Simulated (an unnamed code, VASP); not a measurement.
## Two plane-wave programs on CoCl2O2

```
Co Cl O
1.0
     3.58087   -3.92695    0.00000
     3.58087    3.92695    0.00000
    -0.42040    0.00000    3.45761
Co Cl O
1 2 2
Direct
  0.00000 0.00000 0.00000
  0.76552 0.76552 0.42794
  0.23448 0.23448 0.57206
  0.79184 0.20816 0.00000
  0.20816 0.79184 0.00000
```

Alike in both runs: task single point; functional PBE; k mesh 5 × 5 × 8; occupations fermi-dirac, width 0.05 eV; no spin polarisation.

```csv
,VASP,unnamed code
version,VASP 6.6.1,unnamed code
potentials or method,"VASP PAW PBE potentials, release 64 (Co_sv, Cl, O)",unnamed-code PAW
plane-wave cutoff (eV),700,420
valence electrons in the cell,43,43
```

The unnamed code gave:

| Property | Result |
| --- | --- |
| gap on the k mesh at the Fermi level (eV) | none |
| pressure (GPa) | -1.8 |
| traceless stress, the component that is largest in VASP (GPa) | -0.67 |
| rms of the force components (eV/Å) | 0.245 |

Task: Estimate VASP's values.

Result: gap on the k mesh at the Fermi level (eV): none; pressure (GPa): -2.1; traceless stress, the component that is largest in VASP (GPa): -0.64; rms of the force components (eV/Å): 0.244.

Atom by atom the forces differ by 0.004 eV/Å (rms over components). A gap of «none» marks a metal or a gap that the smearing closes. With one functional, cell and mesh, what is left measures potentials, basis and numerics.

How long it took:

- unnamed code: 5.3 s of wall time on 2 threads of an Arm Neoverse V2, started by `dft run input.yaml --threads 2 --pin off --max-ram 5632MiB --backend cpu --events-out ev --progress --plain --runs-dir out`.

Each run was timed once on a shared host, so it is rough. A run may also have computed things that aren't shown. The unnamed code was a development build.
